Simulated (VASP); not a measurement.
Wanted: the native input for a VASP 6.6.1 run.

```yaml
Task: single point
Functional: PBE
Potentials_or_basis: VASP PAW PBE potentials, release 64 (Fr_sv, I)
Cutoff: 500 eV
k_mesh: 4 × 4 × 4
Occupations: gaussian, width 0.05 eV
Spin: no spin polarisation
Dipole_correction: no
Further_INCAR_settings: ALGO = Normal; EDIFF = 1e-06; NBANDS = 15
```

The structure of FrI lies in POSCAR:

```
FrI
1.0
    0.0000000000      4.1835263537      4.1835263537
    4.1835263537      0.0000000000      4.1835263537
    4.1835263537      4.1835263537      0.0000000000
Fr I
1 1
Direct
    0.5000000000      0.5000000000      0.5000000000
    0.0000000000      0.0000000000      0.0000000000
```

These files were run (other wordings do the same):

INCAR

```
  ALGO = Normal
  EDIFF = 1E-6
  ENCUT = 500
  GGA = PE
  GGA_COMPAT = F
  ISIF = 2
  ISMEAR = 0
  LASPH = T
  LCHARG = T
  LELF = T
  LREAL = F
  LVHAR = T
  LWAVE = F
  NBANDS = 15
  NELM = 120
  PREC = Accurate
  SIGMA = 0.05
```

KPOINTS

```
k-points
0
Gamma
  4 4 4
```

Potentials or basis: VASP PAW PBE potentials, release 64 (Fr_sv, I).

Run with:

```console
$ cat potpaw_PBE.64/Fr_sv/POTCAR potpaw_PBE.64/I/POTCAR > POTCAR
$ mpirun -np 1 vasp_std > vasp.out
```

Results of the run:

The pressure is -0.8 GPa and the band gap on the k mesh is 3.30 eV.

Caveat: spin-orbit coupling is left out, which moves the levels of the heavy elements.

Run time: 38 s on 1 thread of Intel Xeon 8259CL (shared host), peak memory 0.33 GiB.
